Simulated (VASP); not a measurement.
Cs3Cu2O8, 13 atoms in the cell. It takes space group R-3m (No. 166, trigonal). The conventional cell has a = 5.991 Å, b = 5.991 Å, c = 22.062 Å, α = 90.00°, β = 90.00°, γ = 120.00°. Within 3.9 Å of Cs (site symmetry -3m) lie 12 O at 2.87 to 3.46 Å and 6 Cu at 3.82 Å. Within 3.7 Å of Cs (site symmetry 3m) lie 10 O at 2.79 to 3.06 Å and 3 Cu at 3.66 Å. Within 2.2 Å of Cu (site symmetry 3m) lie 4 O at 1.67 to 1.72 Å. Within 2.2 Å of O (site symmetry 3m) lie 1 Cu at 1.67 Å. Within 2.3 Å of O (site symmetry m) lie 1 Cu at 1.72 Å. 

- Program: VASP 6.6.1
- Task: single point
- Functional: r2SCAN
- Potentials or basis: VASP PAW PBE potentials, release 64 (Cs_sv, Cu, O)
- Cutoff: 520 eV
- k mesh: 5 × 5 × 5
- Occupations: tetrahedron
- Spin: no spin polarisation
- Dipole correction: no
- Further INCAR settings: ALGO = Normal; EDIFF = 1e-06; NBANDS = 60

Potentials or basis: VASP PAW PBE potentials, release 64 (Cs_sv, Cu, O).

Command:

```console
$ cat potpaw_PBE.64/Cs_sv/POTCAR potpaw_PBE.64/Cu/POTCAR potpaw_PBE.64/O/POTCAR > POTCAR
$ cp INCAR.step1 INCAR
$ mpirun -np 1 vasp_std > vasp.out
$ cp INCAR.step2 INCAR
$ mpirun -np 1 vasp_std > vasp.out
```

Hardware: 1 thread of Intel(R) Xeon(R) Platinum 8488C (Sapphire Rapids), with other jobs on the host.

Task: How long does it take, and how much memory?

Result: Wall time 20 min on 1 thread of Intel(R) Xeon(R) Platinum 8488C (Sapphire Rapids), with other jobs on the host, peak memory 0.53 GiB. Counts: k points 19.
